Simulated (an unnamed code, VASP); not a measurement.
## One calculation of WS2, two programs

```xyz
9
Lattice="0.0000 5.4226 0.0000 -4.6961 -2.7113 0.0000 0.0000 0.0000 24.4421" Properties=species:S:1:pos:R:3 pbc="T T T"
S    -3.9114   -0.4815   13.5641
S    -0.8093   -0.4388   13.5641
S    -2.3234    2.2760   13.5641
S    -3.9140   -0.4574   16.7292
S    -0.7872   -0.4486   16.7292
S    -2.3430    2.2617   16.7292
W    -0.7773    3.1651   15.1606
W    -2.3524    0.4555   15.1606
W    -3.9144   -2.2650   15.1606
```

Alike in both runs: task single point; functional PBEsol; dispersion D4; k mesh 9 × 9 × 1; occupations gaussian, width 0.04 eV; no spin polarisation.

|  | VASP | unnamed code |
| --- | --- | --- |
| version | VASP 6.6.1 | unnamed code |
| potentials or method | VASP PAW PBE potentials, release 64 (S, W_sv) | scalar-relativistic, plane waves, PAW |
| plane-wave cutoff (eV) | 400 | 420 |
| valence electrons in the cell | 78 | 78 |

The unnamed code gave:

- gap on the k mesh at the Fermi level (eV): 1.92
- least direct gap on the mesh (eV): 2.01
- rms of the force components (eV/Å): 0.249

Question: What did VASP give for the same quantities?

Answer: gap on the k mesh at the Fermi level (eV): 1.92; least direct gap on the mesh (eV): 2.01; rms of the force components (eV/Å): 0.245.

VASP's potentials were made for PBE, not for PBEsol, and the unnamed code warns of the same on its side.

Spin-orbit coupling is off throughout.

Run times:

- unnamed code: 13 s of wall time on 4 threads of an Intel Xeon Platinum 8259CL (Skylake/Cascade Lake), started by `dft run input.yaml --threads 4 --pin off --max-ram 12288MiB --backend cpu --events-out ev --progress --plain --runs-dir out`.

Each run was timed once on a shared host, so it is rough. A run may also have computed things that aren't shown. The unnamed code was a development build.
